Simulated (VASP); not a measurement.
# HPt12F in VASP: further runs

The runs below take HPt12F through single point, with PBE+D3(BJ).

Everything below comes from runs of VASP 6.6.1. Logs are shortened: lines on timing, memory, paths and dates and some standing lists are left out, and cuts for length are marked.

### 1 The cell of the first run

The cell holds a slab with vacuum, 14 atoms: a = 5.544 Å, b = 5.544 Å, c = 16.526 Å, α = 90.00°, β = 90.00°, γ = 60.00°.

### 2 Single point, PBE+D3(BJ)

Input file INCAR:

```
PREC     = Accurate       # precision mode
ENCUT    = 520            # plane-wave cutoff, eV
EDIFF    = 1E-6           # SCF threshold, eV
ISMEAR   = 0              # smearing method
SIGMA    = 0.15           # smearing width, eV
LREAL    = False          # projectors in reciprocal space
LASPH    = True           # aspherical terms in the spheres
NELM     = 100            # most SCF steps
ALGO     = Normal         # electronic algorithm
ISIF     = 2              # what is computed and relaxed
LWAVE    = False          # write WAVECAR
LCHARG   = False          # write CHGCAR
GGA      = PE             # functional
IVDW     = 12             # dispersion correction
NBANDS   = 77             # bands
```

Input file KPOINTS:

```
regular mesh
0
Gamma
  4 4 1
```

Input file POSCAR:

```
HPt12F
1.0
    5.5437170000      0.0000000000      0.0000000000
    2.7718590000      4.8010000000      0.0000000000
    0.0000000000      0.0000000000     16.5264260000
Pt F H
12 1 1
Direct
    0.1666665718      0.1666667361      0.0605091506
    0.6666666620      0.1666667361      0.0605091506
    0.1666666620      0.6666667361      0.0605091506
    0.6666665718      0.6666667361      0.0605091506
   -0.1726548507      0.3363972089      0.2000953503
    0.3270850405      0.3366448657      0.2003404124
   -0.1731903189      0.8367081858      0.2001419424
    0.3271338781      0.8364705270      0.2003334538
   -0.0142666237      0.0081043533      0.3397515591
    0.4866957238      0.0069316809      0.3401668334
   -0.0139337463      0.5068323266      0.3397850812
    0.4868176445      0.5067771298      0.3403153229
    1.1303178609      0.7290308269      0.5200475892
    1.2464994947      0.6477965007      0.4744166706
```

Potentials or basis: VASP PAW PBE potentials, release 64 (Pt, F, H).

Launch:

```sh
$ cat potpaw_PBE.64/Pt/POTCAR potpaw_PBE.64/F/POTCAR potpaw_PBE.64/H/POTCAR > POTCAR
$ mpirun -np 1 vasp_std > vasp.out
```

OUTCAR:

```text
PREC = Accurate
   ENCUT = 520
   EDIFF = 1E-6
   ISMEAR = 0
   LREAL = False
   LASPH = True
   NELM = 100
   ISIF = 2
   GGA = PE
   IVDW = 12
 IVDW          = 12

 ion  position               nearest neighbor table
   1  0.167  0.167  0.061-   2 2.77   3 2.77   4 2.77   4 2.77   3 2.77   2 2.77   8 2.80   6 2.80
                             5 2.82
   2  0.667  0.167  0.061-   1 2.77   4 2.77   3 2.77   3 2.77   4 2.77   1 2.77   7 2.80   5 2.80
                             6 2.83
   3  0.167  0.667  0.061-   4 2.77   1 2.77   2 2.77   2 2.77   1 2.77   4 2.77   6 2.80   8 2.80
                             7 2.83
   4  0.667  0.667  0.061-   3 2.77   2 2.77   1 2.77   1 2.77   2 2.77   3 2.77   5 2.80   7 2.80
                             8 2.83
   5  0.827  0.336  0.200-   8 2.77   6 2.77   7 2.77   7 2.77   6 2.77   8 2.77   9 2.80  11 2.80
                             4 2.80   2 2.80   1 2.82  12 2.84
   6  0.327  0.337  0.200-   7 2.77   8 2.77   5 2.77   5 2.77   8 2.77   7 2.77  10 2.80   3 2.80
                             1 2.80  12 2.80  11 2.83   2 2.83
   7  0.827  0.837  0.200-   8 2.77   6 2.77   5 2.77   5 2.77   6 2.77   8 2.77  11 2.80   2 2.80
                             4 2.80   9 2.80   3 2.83  10 2.83
   8  0.327  0.836  0.200-   7 2.77   6 2.77   5 2.77   5 2.77   6 2.77   7 2.77  10 2.80   1 2.80
                             3 2.80  12 2.80   9 2.83   4 2.83
   9  0.986  0.008  0.340-  12 2.77  11 2.77  10 2.77  10 2.77  11 2.78  12 2.78   5 2.80   7 2.80
                             8 2.83
  10  0.487  0.007  0.340-   9 2.77  11 2.77  12 2.77  12 2.77  11 2.77   9 2.77   6 2.80   8 2.80
                             7 2.83
  11  0.986  0.507  0.340-   9 2.77  12 2.77  10 2.77  10 2.77  12 2.78   9 2.78   5 2.80   7 2.80
                             6 2.83
  12  0.487  0.507  0.340-   9 2.77  11 2.77  10 2.77  10 2.77  11 2.78   9 2.78   8 2.80   6 2.80
                             5 2.84
  13  0.130  0.729  0.520-  14 0.95
  14  0.246  0.648  0.474-  13 0.95

  LATTYP: Found a hexagonal cell.
 ALAT       =     5.5437174636
 C/A-ratio  =     2.9811089957

  Lattice vectors:

 A1 = (  -2.7718590000,  -4.8010000000,   0.0000000000)
 A2 = (   5.5437170000,   0.0000000000,   0.0000000000)
 A3 = (   0.0000000000,   0.0000000000,  16.5264260000)

Analysis of symmetry for initial positions (statically):
=====================================================================
 Subroutine PRICEL returns:
 Original cell was already a primitive cell.

 Routine SETGRP: Setting up the symmetry group for a
 hexagonal supercell.

 Subroutine GETGRP returns: Found  1 space group operations
 (whereof  1 operations were pure point group operations)
 out of a pool of 24 trial point group operations.

The static configuration has the point symmetry C_1 .

Analysis of symmetry for dynamics (positions and initial velocities):
=====================================================================
 Subroutine PRICEL returns:
 Original cell was already a primitive cell.

 Routine SETGRP: Setting up the symmetry group for a
 hexagonal supercell.

 Subroutine GETGRP returns: Found  1 space group operations
 (whereof  1 operations were pure point group operations)
 out of a pool of 24 trial point group operations.

The dynamic configuration has the point symmetry C_1 .

 Subroutine INISYM returns: Found  1 space group operations
 (whereof  1 operations are pure point group operations),
 and found     1 'primitive' translations

----------------------------------------------------------------------------------------

                                     Primitive cell

  volume of cell :     439.8572

  direct lattice vectors                    reciprocal lattice vectors
     5.543717000  0.000000000  0.000000000     0.180384388 -0.104144989  0.000000000
     2.771859000  4.801000000  0.000000000     0.000000000  0.208289940  0.000000000
     0.000000000  0.000000000 16.526426000     0.000000000  0.000000000  0.060509151

  length of vectors
     5.543717000  5.543717464 16.526426000     0.208289957  0.208289940  0.060509151

  position of ions in fractional coordinates (direct lattice)
     0.166666572  0.166666736  0.060509151
     0.666666662  0.166666736  0.060509151
[... 43 lines left out ...]
     0.000000000  0.000000000  0.060509151     0.000000000  0.000000000  1.000000000

  Length of vectors
     0.052072489  0.052072485  0.060509151

  Shift w.r.t. Gamma in fractional coordinates (k-lattice)
     0.000000000  0.000000000  0.000000000

 Subroutine IBZKPT returns following result:
 ===========================================

 Found     10 irreducible k-points:

 Following reciprocal coordinates:
            Coordinates               Weight
  0.000000  0.000000  0.000000      1.000000
  0.250000 -0.000000  0.000000      2.000000
  0.250000  0.250000  0.000000      2.000000
  0.000000  0.250000  0.000000      2.000000
  0.500000 -0.000000  0.000000      1.000000
  0.500000  0.500000  0.000000      1.000000
  0.000000  0.500000  0.000000      1.000000
  0.500000  0.250000  0.000000      2.000000
  0.250000  0.500000  0.000000      2.000000
 -0.250000  0.250000  0.000000      2.000000
   k-points           NKPTS =     10   k-points in BZ     NKDIM =     10   number of bands    NBANDS=     77
   number of dos      NEDOS =    301   number of ions     NIONS =     14
   total plane-waves  NPLWV = 222264
   dimension x,y,z NGX =    42 NGY =   42 NGZ =  126
   dimension x,y,z NGXF=    84 NGYF=   84 NGZF=  252
   ions per type =              12   1   1
   NGX,Y,Z   is equivalent  to a cutoff of  12.60, 12.60, 12.67 a.u.
   NGXF,Y,Z  is equivalent  to a cutoff of  25.19, 25.19, 25.35 a.u.
 SYSTEM =  unknown system
   PREC   = accura    normal or accurate (medium, high low for compatibility)
   ISTART =      0    job   : 0-new  1-cont  2-samecut
   ICHARG =      2    charge: 1-file 2-atom 10-const
   ISPIN  =      1    spin polarized calculation?
   LNONCOLLINEAR =      F non collinear calculations
   LSORBIT =      F    spin-orbit coupling
   LASPH  =      T    aspherical Exc in radial PAW
   ENCUT  =  520.0 eV  38.22 Ry    6.18 a.u.  10.31 10.31 30.73*2*pi/ulx,y,z
   NELM   =    100;   NELMIN=  2; NELMDL= -5     # of ELM steps
   EDIFF  = 0.1E-05   stopping-criterion for ELM
   LREAL  =      F    real-space projection
   EDIFFG = 0.1E-04   stopping-criterion for IOM
   NSW    =      0    number of steps for IOM
   IBRION =     -1    ionic relax: 0-MD 1-quasi-New 2-CG
   NFREE  =      0    steps in history (QN), initial steepest desc. (CG)
   ISIF   =      2    stress and relaxation
   ISYM   =      2    0-nonsym 1-usesym 2-fastsym
   POTIM  = 0.5000    time-step for ionic-motion
   TEBEG  =    0.0;   TEEND  =   0.0 temperature during run
   PSTRESS=    0.0 pullay stress
   NELECT =     128.0000    total number of electrons
   NUPDOWN=      -1.0000    fix difference up-down
   EMIN   =  10.00;   EMAX   =-10.00  energy-range for DOS
   EFERMI =   0.00;   METHOD = LEGACY
   ISMEAR =     0;   SIGMA  =   0.15  broadening in eV -4-tet -1-fermi 0-gaus
   EFERMI_NEDOS =   21; number of points for ismear=-14 and -15
   IALGO  =     38    algorithm
   IMIX   =      4    mixing-type and parameters
     AMIX     =   0.40;   BMIX     =  1.00
     AMIX_MAG =   1.60;   BMIX_MAG =  1.00
  volume/ion in A,a.u.               =      31.42       212.02
  Fermi-wavevector in a.u.,A,eV,Ry     =   1.084861  2.050091 16.013026  1.176924
  Thomas-Fermi vector in A             =   2.220961
   LORBIT       =      0    0 simple, 1 ext, 2 COOP (PROOUT), +10 PAW based schemes
   GGA     = PE    functional components
   LHFCALC =     F    Hartree Fock is set to
   AEXX    =    0.0000 exact exchange contribution
   IVDW    =    12    specifies the selected vdW correction
   LEPSILON=     F    determine dielectric tensor
   LRPA    =     F    only Hartree local field effects (RPA)
 non-spin polarized calculation
 Gauss-broadening in eV      SIGMA  =   0.15
  energy-cutoff  :      520.00
  volume of cell :      439.86
 maximum number of plane-waves:     11863
 NGX is ok and might be reduce to    42

 number of electron     127.9999994 magnetization

 Free energy of the ion-electron system (eV)
  ---------------------------------------------------
  ext. energy  EPLUGINS =         0.00000000
  ---------------------------------------------------
  free energy    TOTEN  =       -76.23498307 eV

  energy without entropy =      -75.95787625  energy(sigma->0) =      -76.09642966

 E-fermi :   1.0166     XC(G=0):  -7.0372

 val. band max:        1.0140304983   @ k =   0.5000   0.5000   0.0000
 cond. band min:       1.0311555816   @ k =   0.0000   0.0000   0.0000
 fundamental gap:      0.0171250833
 Fermi energy:         1.0166186027

 k-point     1 :       0.0000    0.0000    0.0000
  band No.  band energies     occupation
      1     -22.5467      2.00000
      2      -8.0618      2.00000
      3      -6.4477      2.00000
      4      -6.0042      2.00000
      5      -5.8285      2.00000
      6      -5.4147      2.00000
[... 779 lines left out ...]
     75       5.6408      0.00000
     76       5.7228      0.00000
 [bands above 76 left out]

------------------------ aborting loop because EDIFF is reached ----------------------------------------

 Edisp (eV)   -6.31835

 E8    (eV) :    -2.9916

  FORCE on cell =-STRESS in cart. coord.  units (eV):
  Direction    XX          YY          ZZ          XY          YZ          ZX
  --------------------------------------------------------------------------------------
  -------------------------------------------------------------------------------------
  Total     -16.63462   -16.68581    -0.73863    -0.09833     0.10584    -0.08063
  in kB     -60.59150   -60.77796    -2.69047    -0.35815     0.38551    -0.29370
  external pressure =      -41.35 kB  Pullay stress =        0.00 kB

 VOLUME and BASIS-vectors are now :
 -----------------------------------------------------------------------------
  energy-cutoff  :      520.00
  volume of cell :      439.86
      direct lattice vectors                 reciprocal lattice vectors
     5.543717000  0.000000000  0.000000000     0.180384388 -0.104144989  0.000000000
     2.771859000  4.801000000  0.000000000     0.000000000  0.208289940  0.000000000
     0.000000000  0.000000000 16.526426000     0.000000000  0.000000000  0.060509151

 POSITION                                       TOTAL-FORCE (eV/Angst)
 -----------------------------------------------------------------------------------
      1.38593      0.80017      1.00000         0.010320     -0.006794     -0.002978
      4.15779      0.80017      1.00000        -0.007066      0.001448      0.028522
      2.77186      3.20067      1.00000         0.000700     -0.000113      0.030794
      5.54372      3.20067      1.00000        -0.005067      0.003180      0.030676
      5.51901      1.61504      3.30686         0.002463      0.000868     -0.002379
      2.74640      1.61623      3.31091        -0.002635     -0.001532      0.000632
      6.90284      4.01704      3.30763        -0.000792     -0.000943      0.001105
      4.13212      4.01590      3.31080         0.000148      0.000828      0.002144
      5.48709      0.03891      5.61488         0.001099     -0.004776     -0.021345
      2.71732      0.03328      5.62174        -0.000820     -0.000518     -0.023772
      6.87134      2.43330      5.61543         0.003382      0.000746     -0.021130
      4.10349      2.43304      5.62420        -0.002074      0.003748     -0.015131
      2.74322      3.50008      8.59453        -0.115186      0.112281      0.197745
      3.16212      3.11007      7.84041         0.115529     -0.108424     -0.204884
 -----------------------------------------------------------------------------------
    total drift:                                0.000146      0.000193     -0.000033

  FREE ENERGIE OF THE ION-ELECTRON SYSTEM (eV)
  ---------------------------------------------------
  free  energy   TOTEN  =       -82.5533362869 eV

  energy  without entropy=      -82.2762294647  energy(sigma->0) =      -82.41478288
```

Wall time 30 min (1 thread of Intel Xeon 8259CL, shared host); peak memory 0.66 GiB.

What came out:

```yaml
Free_energy: -82.5533 eV
Largest_force: 0.259 eV/Å
Band_gap_on_the_k_mesh: zero (bands 64 and 65 overlap by 0.67 eV)
Dispersion_energy_per_atom: -0.451 eV
```

Forces in eV/Å, atoms in the order of the input:
```
Pt   0.010 -0.007 -0.003
Pt  -0.007  0.001  0.029
Pt   0.001  0.000  0.031
Pt  -0.005  0.003  0.031
Pt   0.002  0.001 -0.002
Pt  -0.003 -0.002  0.001
Pt  -0.001 -0.001  0.001
Pt   0.000  0.001  0.002
Pt   0.001 -0.005 -0.021
Pt  -0.001 -0.001 -0.024
Pt   0.003  0.001 -0.021
Pt  -0.002  0.004 -0.015
F   -0.115  0.112  0.198
H    0.116 -0.108 -0.205
```

Levels at points of the mesh, in eV from the Fermi level:
```
           k point  band 62  band 63  band 64  band 65  band 66  band 67  band 68  band 69
(0.00, 0.00, 0.00)     0.56     0.56     0.56     0.60     0.61     0.62     0.77     1.12
(0.50, 0.00, 0.00)    -0.60    -0.15    -0.14     0.02     0.02     0.26     0.28     1.60
(0.50, 0.50, 0.00)    -0.61    -0.17    -0.16    -0.01     0.00     0.30     0.31     1.63
(0.00, 0.50, 0.00)    -0.60    -0.18    -0.16    -0.01     0.00     0.31     0.31     1.62
```

Caveat: there is no dipole correction, which matters where the two faces differ; spin-orbit coupling is left out, which moves the levels of the heavy elements.

(Continued in part 2 of 2.)

The gap in the log of VASP goes by the Fermi energy; the results here count the filled bands.